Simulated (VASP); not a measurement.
A run of VASP 6.6.1 is set up as follows.

The input INCAR:

```
ALGO = Normal
DIPOL = 0.5 0.5 0.290
EDIFF = 1E-6
ENCUT = 400
GGA = PS
GGA_COMPAT = False
IDIPOL = 3
ISIF = 2
ISMEAR = -1
LASPH = True
LCHARG = False
LDIPOL = True
LREAL = False
LWAVE = False
NBANDS = 19
NELM = 120
NELMDL = -8
PREC = Accurate
SIGMA = 0.2
```

File KPOINTS:

```
k-points
0
Gamma
  6 6 1
```

POSCAR

```
CrTe2
1.0
    3.4864314210      0.0000000000      0.0000000000
   -1.7432157105      3.0193381791      0.0000000000
    0.0000000000      0.0000000000     31.0453894408
Cr Te
1 2
Direct
    0.3333333333      0.6666666667      0.2898981189
    0.6666666667      0.3333333333      0.3441764709
    0.6666666667      0.3333333333      0.2356197669
```

Potentials or basis: VASP PAW PBE potentials, release 64 (Cr_pv, Te).

Run with:

```console
$ cat potpaw_PBE.64/Cr_pv/POTCAR potpaw_PBE.64/Te/POTCAR > POTCAR
$ mpirun -np 1 vasp_std > vasp.out
```

(1) Estimate the largest force.

(2) Predict the band gap on the k mesh.

Results:

(1) 0.078 eV/Å.

(2) 0.53 eV.

Caveat: the PAW data sets were made with another functional, which shifts forces and pressure a little; spin-orbit coupling is left out, which moves the levels of the heavy elements.

Run time: the PBEsol single point behind this (3 atoms in its input) took 54 s of wall time on one MPI rank of Intel Xeon 8481C. The host was shared with other jobs.
